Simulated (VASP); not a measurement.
## FeO: single point with PBEsol

The system is FeO.

```
CELL_PARAMETERS angstrom
0.00000 2.24162 2.15540
2.24162 0.00000 2.15540
2.24162 2.24162 0.00000
ATOMIC_POSITIONS crystal
Fe 0.00000 0.00000 0.00000
O 0.50000 0.50000 0.50000
```

```json
{"Program": "VASP 6.6.1", "Task": "single point", "Functional": "PBEsol", "Potentials or basis": "VASP PAW PBE potentials, release 64 (Fe_sv, O_h)", "Cutoff": "1340 eV", "k mesh": "9 × 9 × 9", "Occupations": "fermi-dirac, width 0.05 eV", "Spin": "collinear spin, ferromagnetic start", "Starting moments": "[3.0, 0.0] μB", "Dipole correction": "no", "Further INCAR settings": "ALGO = Normal; EDIFF = 1e-06; NBANDS = 22"}
```

```json
{"Pressure": "-19.9 GPa", "Band gap on the k mesh": "zero (filled and empty bands overlap)", "Net moment": "4.00 μB per cell", "Site moments": "Fe +3.47; O +0.22 μB", "Valence electrons inside the program's atomic spheres": "Fe 13.58; O 3.31"}
```

Stress tensor (GPa, compression positive):
```
-20.19   0.00   0.00
  0.00 -20.19   0.00
  0.00   0.00 -19.20
```

Levels at points of the mesh, in eV from the Fermi level:
Spin up:
```csv
k point,band 11,band 12,band 13,band 14,band 15,band 16
"(0.00, 0.00, 0.00)",-3.61,-3.61,-3.61,-0.45,14.78,16.16
```
Spin down:
| k point | band 5 | band 6 | band 7 | band 8 | band 9 | band 10 | band 11 | band 12 | band 13 | band 14 |
| --- | --- | --- | --- | --- | --- | --- | --- | --- | --- | --- |
| (0.00, 0.00, 0.00) | -19.61 | -3.19 | -3.04 | -3.04 | -0.68 | -0.68 | -0.54 | -0.03 | 0.12 | 0.58 |

Run time: 3.3 min on 1 thread of Intel(R) Xeon(R) Platinum 8488C (Sapphire Rapids), with other jobs on the host, peak memory 0.43 GiB.

Caveat: the cell stands under tension; the PAW data sets were made with another functional, which shifts forces and pressure a little; a cell with one magnetic atom can't hold antiferromagnetic order, which such compounds often take; semilocal functionals often make such compounds metallic where correlation or magnetic order opens a gap, which also shifts bond lengths. With open d or f shells a metallic result of PBEsol can be an artefact of self-interaction; +U or a hybrid may open a gap.
